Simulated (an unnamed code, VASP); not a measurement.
# One calculation of C, two programs

The input INCAR:

```
SYSTEM = C
PREC     = Accurate       ! precision mode
ENCUT    = 600            ! plane-wave cutoff, eV
EDIFF    = 1E-6           ! SCF threshold, eV
ISMEAR   = -1             ! smearing method
SIGMA    = 0.05           ! smearing width, eV
LREAL    = .FALSE.        ! projectors in reciprocal space
LASPH    = .TRUE.         ! aspherical terms in the spheres
NELM     = 100            ! most SCF steps
ALGO     = Normal         ! electronic algorithm
ISIF     = 3              ! what is computed and relaxed
LWAVE    = .FALSE.        ! write WAVECAR
LCHARG   = .FALSE.        ! write CHGCAR
GGA      = PE             ! functional
IBRION   = 2              ! ionic algorithm
NSW      = 100            ! ionic steps
EDIFFG   = -0.005         ! ionic threshold
```

The input KPOINTS:

```
Automatic mesh
0
G
  13 13 13
  0 0 0
```

The input POSCAR:

```
C
1.0
    0.0000000000      2.2322827293      2.2322827293
    2.2322827293      0.0000000000      2.2322827293
    2.2322827293      2.2322827293      0.0000000000
C
2
Direct
    0.0000000000      0.0000000000      0.0000000000
    0.2500000000      0.2500000000      0.2500000000
```

Input for the unnamed code:

```yaml
crystal:
  lattice:
    - [0.0, 2.2322827293, 2.2322827293]
    - [2.2322827293, 0.0, 2.2322827293]
    - [2.2322827293, 2.2322827293, 0.0]
  atoms:
    - { symbol: C, position: [0.0, 0.0, 0.0] }
    - { symbol: C, position: [0.25, 0.25, 0.25] }
kpoints:
  mp_grid: { grid: [13, 13, 13] }
scf:
  occupations: { method: fermi_dirac, width: 0.05 }
hamiltonian:
  xc: pbe
  pseudopotentials: { kind: paw }
output:
  forces: true
  stress: true
relax:
  f_tol: 0.005
  max_steps: 80
  cell: {}
```

Alike in both runs: task relaxation of cell and atoms; functional PBE; k mesh 13 × 13 × 13; occupations fermi-dirac, width 0.05 eV; no spin polarisation.

```csv
,VASP,unnamed code
version,VASP 6.6.1,unnamed code
potentials or method,"VASP PAW PBE potentials, release 64 (C)","PAW with the unnamed code's default frozen-core files, scalar-relativistic"
plane-wave cutoff (eV),600,420
valence electrons in the cell,8,8
```

The unnamed code gave:

- relaxed volume (Å³/atom): 5.69
- relaxed cell length with the largest relative difference (Å): 2.525

Task: What did VASP give for the same quantities?

Result: Relaxed volume (Å³/atom): 5.70; relaxed cell length with the largest relative difference (Å): 2.526.

Noted on VASP's run: the volume moved by over 15 %.

Cost of the runs:

- unnamed code: 12 s of wall time on 1 thread (processor not recorded), started by `dft run input.yaml --threads 1 --pin off --max-ram 2048MiB --backend cpu --events-out ev --progress --plain --runs-dir out`.

Each run was timed once on a host shared with other jobs, which can slow it. The unnamed code's time covers its whole relaxation, of 9 steps. The unnamed code was a development build.
